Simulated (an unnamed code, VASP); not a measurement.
One calculation of MgS, two programs

```
CELL_PARAMETERS angstrom
0.00000 2.83088 2.83088
2.83088 0.00000 2.83088
2.83088 2.83088 0.00000
ATOMIC_POSITIONS crystal
Mg 0.00000 0.00000 0.00000
S 0.25000 0.25000 0.25000
```

Alike in both runs: task single point; functional PBEsol; k mesh 6 × 6 × 6; occupations gaussian, width 0.5 eV; no spin polarisation.

|  | VASP | unnamed code |
| --- | --- | --- |
| version | VASP 6.6.1 | unnamed code |
| potentials or method | VASP PAW PBE potentials, release 64 (Mg_sv, S) | plane waves |
| plane-wave cutoff (eV) | 840 | 420 |
| valence electrons in the cell | 16 | 16 |

|  | VASP | unnamed code | unnamed code less VASP |
| --- | --- | --- | --- |
| pressure (GPa) | -0.3 | -0.3 | +0.05 |

VASP's potentials were made for PBE, not for PBEsol. The functional is the same, so the differences come from potentials, cutoffs and numerics.

Run times:

|  | VASP | unnamed code |
| --- | --- | --- |
| wall time | not given | 0.47 s |
| run on | 1 core | 4 threads |
| processor | Intel Xeon Platinum 8488C (Sapphire Rapids) | Arm Neoverse V1 |
| launch command | `mpirun -np 1 vasp_std > vasp.out` | `dft run input.yaml --threads 4 --pin off --max-ram 3686MiB --backend cpu --events-out ev --progress --plain --runs-dir out` |

Each time is that of a single run on a host shared with other jobs, which can slow it. A time includes anything else that the run computed. The unnamed code was a development build.
